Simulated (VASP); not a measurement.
# Te2Mo (P6_3/mmc) in VASP: settings compared, part 2 of 2

VASP 6.6.1. Earlier steps stand in the parts before.

## Step 3: Single point, PBE+U

This run uses another cell than the first one, of 27.79 Å³/atom.

INCAR reads:

```
SYSTEM = Te2Mo
PREC     = Accurate       ! precision mode
ENCUT    = 500            ! plane-wave cutoff, eV
EDIFF    = 1E-6           ! SCF threshold, eV
ISMEAR   = -5             ! smearing method
SIGMA    = 0.05           ! smearing width, eV
LREAL    = .FALSE.        ! projectors in reciprocal space
LASPH    = .TRUE.         ! aspherical terms in the spheres
NELM     = 200            ! most SCF steps
ALGO     = Normal         ! electronic algorithm
ISIF     = 2              ! what is computed and relaxed
LWAVE    = .FALSE.        ! write WAVECAR
LCHARG   = .FALSE.        ! write CHGCAR
LMAXMIX  = 4              ! l up to which the mixer works
LDAU     = .TRUE.         ! DFT+U
LDAUTYPE = 2            
LDAUL    = -1 2           ! shell
LDAUU    = 0 5            ! U, eV
LDAUJ    = 0 0          
LDAUPRINT= 1            
GGA      = PE             ! functional
NBANDS   = 35             ! bands
GGA_COMPAT= .FALSE.
```

KPOINTS reads:

```
Automatic mesh
0
G
  12 12 2
  0 0 0
```

POSCAR reads:

```
Te2Mo
1.0
    3.5526989452      0.0000000000      0.0000000000
   -1.7763494726      3.0767275386      0.0000000000
    0.0000000000      0.0000000000     15.2523662360
Te Mo
4 2
Direct
    0.3333333333      0.6666666667      0.6318102101
    0.6666666667      0.3333333333      0.1318102101
    0.3333333333      0.6666666667      0.8681897899
    0.6666666667      0.3333333333      0.3681897899
    0.3333333333      0.6666666667      0.2500000000
    0.6666666667      0.3333333333      0.7500000000
```

Potentials or basis: VASP PAW PBE potentials, release 64 (Te, Mo_sv).

Command:

```console
$ cat potpaw_PBE.64/Te/POTCAR potpaw_PBE.64/Mo_sv/POTCAR > POTCAR
$ mpirun -np 1 vasp_std > vasp.out
```

OUTCAR:

```text
SYSTEM = Te2Mo
   PREC = Accurate
   ENCUT = 500
   EDIFF = 1E-6
   ISMEAR = -5
   LREAL = .FALSE.
   LASPH = .TRUE.
   NELM = 200
   ISIF = 2
   GGA = PE

 ion  position               nearest neighbor table
   1  0.333  0.667  0.632-   6 2.73   6 2.73   6 2.73   3 3.61
   2  0.667  0.333  0.132-   5 2.73   5 2.73   5 2.73   4 3.61
   3  0.333  0.667  0.868-   6 2.73   6 2.73   6 2.73   1 3.61
   4  0.667  0.333  0.368-   5 2.73   5 2.73   5 2.73   2 3.61
   5  0.333  0.667  0.250-   2 2.73   4 2.73   2 2.73   4 2.73   2 2.73   4 2.73
   6  0.667  0.333  0.750-   1 2.73   3 2.73   1 2.73   3 2.73   1 2.73   3 2.73

  LATTYP: Found a hexagonal cell.
 ALAT       =     3.5526989452
 C/A-ratio  =     4.2931772355

  Lattice vectors:

 A1 = (   3.5526989452,   0.0000000000,   0.0000000000)
 A2 = (  -1.7763494726,   3.0767275386,   0.0000000000)
 A3 = (   0.0000000000,   0.0000000000,  15.2523662360)

Analysis of symmetry for initial positions (statically):
=====================================================================
 Subroutine PRICEL returns:
 Original cell was already a primitive cell.

 Routine SETGRP: Setting up the symmetry group for a
 hexagonal supercell.

 Subroutine GETGRP returns: Found 24 space group operations
 (whereof 12 operations were pure point group operations)
 out of a pool of 24 trial point group operations.

The static configuration has the point symmetry D_3d.
 The point group associated with its full space group is D_6h.

Analysis of symmetry for dynamics (positions and initial velocities):
=====================================================================
 Subroutine PRICEL returns:
 Original cell was already a primitive cell.

 Routine SETGRP: Setting up the symmetry group for a
 hexagonal supercell.

 Subroutine GETGRP returns: Found 24 space group operations
 (whereof 12 operations were pure point group operations)
 out of a pool of 24 trial point group operations.

The dynamic configuration has the point symmetry D_3d.
 The point group associated with its full space group is D_6h.

 Subroutine INISYM returns: Found 24 space group operations
 (whereof 12 operations are pure point group operations),
 and found     1 'primitive' translations
[... 171 lines left out ...]
  o =  0.3823  v =  0.0000  0.0000  0.0000  0.0000  0.0000  0.0000 -0.0000 -1.0000 -0.0000  0.0000      0.0000  0.0000  0.0000  0.0000  0.0000  0.0000  0.0000  0.0000  0.0000  0.0000
  o =  0.3827  v =  0.0000  0.0000  0.0000 -0.0000  1.0000  0.0000  0.0000  0.0000  0.0000  0.0000      0.0000  0.0000  0.0000  0.0000  0.0000  0.0000  0.0000  0.0000  0.0000  0.0000
  o =  0.3827  v =  0.0000  0.0000  0.0000  0.0000  0.0000  1.0000  0.0000  0.0000  0.0000  0.0000      0.0000  0.0000  0.0000  0.0000  0.0000  0.0000  0.0000  0.0000  0.0000  0.0000
  o =  0.3827  v =  1.0000  0.0000  0.0000  0.0000  0.0000  0.0000  0.0000  0.0000  0.0000  0.0000      0.0000  0.0000  0.0000  0.0000  0.0000  0.0000  0.0000  0.0000  0.0000  0.0000
  o =  0.3827  v =  0.0000  0.0000  0.0000  0.0000  0.0000  0.0000  0.0000  0.0000 -0.0000  1.0000      0.0000  0.0000  0.0000  0.0000  0.0000  0.0000  0.0000  0.0000  0.0000  0.0000
  o =  0.3989  v =  0.0000  0.0000  0.0000  1.0000 -0.0000  0.0000  0.0000  0.0000  0.0000  0.0000      0.0000  0.0000  0.0000  0.0000  0.0000  0.0000  0.0000  0.0000  0.0000  0.0000
  o =  0.3989  v =  0.0000  0.0000  0.0000  0.0000  0.0000  0.0000  0.0000  0.0000  1.0000 -0.0000      0.0000  0.0000  0.0000  0.0000  0.0000  0.0000  0.0000  0.0000  0.0000  0.0000
  o =  0.3989  v =  0.0000  0.0000  0.0000  0.0000  0.0000  0.0000 -1.0000  0.0000  0.0000  0.0000      0.0000  0.0000  0.0000  0.0000  0.0000  0.0000  0.0000  0.0000  0.0000  0.0000
  o =  0.3989  v =  0.0000 -1.0000  0.0000  0.0000  0.0000  0.0000  0.0000  0.0000  0.0000  0.0000      0.0000  0.0000  0.0000  0.0000  0.0000  0.0000  0.0000  0.0000  0.0000  0.0000

atom =   6  type =  2  l = 2

 onsite density matrix

spin component  1

  0.3827  0.0000 -0.0000  0.0000 -0.0000
  0.0000  0.3989 -0.0000 -0.0000 -0.0000
 -0.0000 -0.0000  0.3823 -0.0000  0.0000
  0.0000 -0.0000 -0.0000  0.3989 -0.0000
 -0.0000 -0.0000  0.0000 -0.0000  0.3827

spin component  2

  0.3827  0.0000 -0.0000  0.0000 -0.0000
  0.0000  0.3989 -0.0000 -0.0000 -0.0000
 -0.0000 -0.0000  0.3823 -0.0000  0.0000
  0.0000 -0.0000 -0.0000  0.3989 -0.0000
 -0.0000 -0.0000  0.0000 -0.0000  0.3827

 occupancies and eigenvectors

  o =  0.3823  v =  0.0000 -0.0000  1.0000 -0.0000 -0.0000  0.0000  0.0000  0.0000  0.0000  0.0000      0.0000  0.0000  0.0000  0.0000  0.0000  0.0000  0.0000  0.0000  0.0000  0.0000
  o =  0.3823  v =  0.0000  0.0000  0.0000  0.0000  0.0000  0.0000 -0.0000  1.0000 -0.0000 -0.0000      0.0000  0.0000  0.0000  0.0000  0.0000  0.0000  0.0000  0.0000  0.0000  0.0000
  o =  0.3827  v =  0.0000  0.0000  0.0000  0.0000  0.0000  1.0000  0.0000  0.0000  0.0000  0.0000      0.0000  0.0000  0.0000  0.0000  0.0000  0.0000  0.0000  0.0000  0.0000  0.0000
  o =  0.3827  v =  1.0000  0.0000  0.0000  0.0000  0.0000  0.0000  0.0000  0.0000  0.0000  0.0000      0.0000  0.0000  0.0000  0.0000  0.0000  0.0000  0.0000  0.0000  0.0000  0.0000
  o =  0.3827  v =  0.0000  0.0000  0.0000  0.0000  1.0000  0.0000  0.0000  0.0000  0.0000  0.0000      0.0000  0.0000  0.0000  0.0000  0.0000  0.0000  0.0000  0.0000  0.0000  0.0000
  o =  0.3827  v =  0.0000  0.0000  0.0000  0.0000  0.0000  0.0000  0.0000  0.0000  0.0000  1.0000      0.0000  0.0000  0.0000  0.0000  0.0000  0.0000  0.0000  0.0000  0.0000  0.0000
  o =  0.3989  v =  0.0000 -0.0000 -0.0000  1.0000 -0.0000  0.0000  0.0000  0.0000  0.0000  0.0000      0.0000  0.0000  0.0000  0.0000  0.0000  0.0000  0.0000  0.0000  0.0000  0.0000
  o =  0.3989  v =  0.0000  0.0000  0.0000  0.0000  0.0000  0.0000 -0.0000 -0.0000  1.0000 -0.0000      0.0000  0.0000  0.0000  0.0000  0.0000  0.0000  0.0000  0.0000  0.0000  0.0000
  o =  0.3989  v =  0.0000  0.0000  0.0000  0.0000  0.0000  0.0000  1.0000  0.0000  0.0000 -0.0000      0.0000  0.0000  0.0000  0.0000  0.0000  0.0000  0.0000  0.0000  0.0000  0.0000
  o =  0.3989  v =  0.0000  1.0000  0.0000  0.0000 -0.0000  0.0000  0.0000  0.0000  0.0000  0.0000      0.0000  0.0000  0.0000  0.0000  0.0000  0.0000  0.0000  0.0000  0.0000  0.0000

 number of electron      51.9999999 magnetization

 Free energy of the ion-electron system (eV)
  ---------------------------------------------------
  ext. energy  EPLUGINS =         0.00000000
  ---------------------------------------------------
  free energy    TOTEN  =       -24.12303851 eV

  energy without entropy =      -24.12303851  energy(sigma->0) =      -24.12303851

 E-fermi :   6.9766     XC(G=0):  -9.7736

 val. band max:        6.8533254759   @ k =   0.3333   0.3333   0.0000
 cond. band min:       7.8666626443   @ k =   0.2500   0.1667   0.0000
 fundamental gap:      1.0133371684
 Fermi energy:         6.9766177406

 k-point     1 :       0.0000    0.0000    0.0000
  band No.  band energies     occupation
      1     -54.4662      2.00000
      2     -54.4662      2.00000
      3     -28.5809      2.00000
      4     -28.5809      2.00000
      5     -28.4963      2.00000
      6     -28.4963      2.00000
[... 901 lines left out ...]
     34      10.3574      0.00000
     35      12.1417      0.00000

 [... further k-points ...]

------------------------ aborting loop because EDIFF is reached ----------------------------------------

  FORCE on cell =-STRESS in cart. coord.  units (eV):
  Direction    XX          YY          ZZ          XY          YZ          ZX
  --------------------------------------------------------------------------------------
  -------------------------------------------------------------------------------------
  Total        1.8050510      1.8050510      2.6745565     -0.0000000      0.0000000      0.0000000
  in kB       17.3466411     17.3466411     25.7026374     -0.0000000      0.0000000      0.0000000
  external PRESSURE =      20.1319732 kB  Pullay stress =       0.0000000 kB

 VOLUME and BASIS-vectors are now :
 -----------------------------------------------------------------------------
  energy-cutoff  :      500.00
  volume of cell :      166.72
      direct lattice vectors                 reciprocal lattice vectors
     3.552698945  0.000000000  0.000000000     0.281476144  0.162510328  0.000000000
    -1.776349473  3.076727539  0.000000000     0.000000000  0.325020655  0.000000000
     0.000000000  0.000000000 15.252366236     0.000000000  0.000000000  0.065563597

 POSITION                                       TOTAL-FORCE (eV/Angst)
 -----------------------------------------------------------------------------------
     -0.00000      2.05115      9.63660        -0.000000      0.000000     -0.365902
      1.77635      1.02558      2.01042        -0.000000      0.000000     -0.365902
     -0.00000      2.05115     13.24195        -0.000000      0.000000      0.365902
      1.77635      1.02558      5.61577        -0.000000      0.000000      0.365902
     -0.00000      2.05115      3.81309        -0.000000     -0.000000      0.000000
      1.77635      1.02558     11.43927         0.000000      0.000000      0.000000
 -----------------------------------------------------------------------------------
    total drift:                               -0.000000      0.000000     -0.000000

  FREE ENERGIE OF THE ION-ELECTRON SYSTEM (eV)
  ---------------------------------------------------
  free  energy   TOTEN  =       -24.1230385137 eV

  energy  without entropy=      -24.1230385137  energy(sigma->0) =      -24.12303851
```

It took 4.1 min on 1 thread of Oxide Virtual Turin-like, shared host; peak memory 0.35 GiB.

Results:

| Quantity | Value |
| --- | --- |
| Free energy | -24.1230 eV |
| Pressure | 2.0 GPa |
| Largest force | 0.366 eV/Å |
| Band gap on the k mesh | 1.01 eV (least direct gap 1.03 eV) |

Forces in eV/Å, atoms in the order of the input:
```
Te   0.000  0.000 -0.366
Te   0.000  0.000 -0.366
Te   0.000  0.000  0.366
Te   0.000  0.000  0.366
Mo   0.000  0.000  0.000
Mo   0.000  0.000  0.000
```

Stress tensor (GPa, compression positive):
```
1.73 0.00 0.00
0.00 1.73 0.00
0.00 0.00 2.57
```

Eigenvalues of the final occupation matrices:
| site | spin | trace | eigenvalues |
| --- | --- | --- | --- |
| site 5 d | 1 | 1.95 | 0.38 0.38 0.38 0.40 0.40 |
| site 5 d | 2 | 1.95 | 0.38 0.38 0.38 0.40 0.40 |
| site 6 d | 1 | 1.95 | 0.38 0.38 0.38 0.40 0.40 |
| site 6 d | 2 | 1.95 | 0.38 0.38 0.38 0.40 0.40 |

Caveat: spin-orbit coupling is left out, which moves the levels of the heavy elements; this functional lacks dispersion, which binds layers or chains, so the pressure and a relaxed spacing across them are unreliable; the U is typed as a test and isn't derived for this compound. A k mesh can miss the band edges.
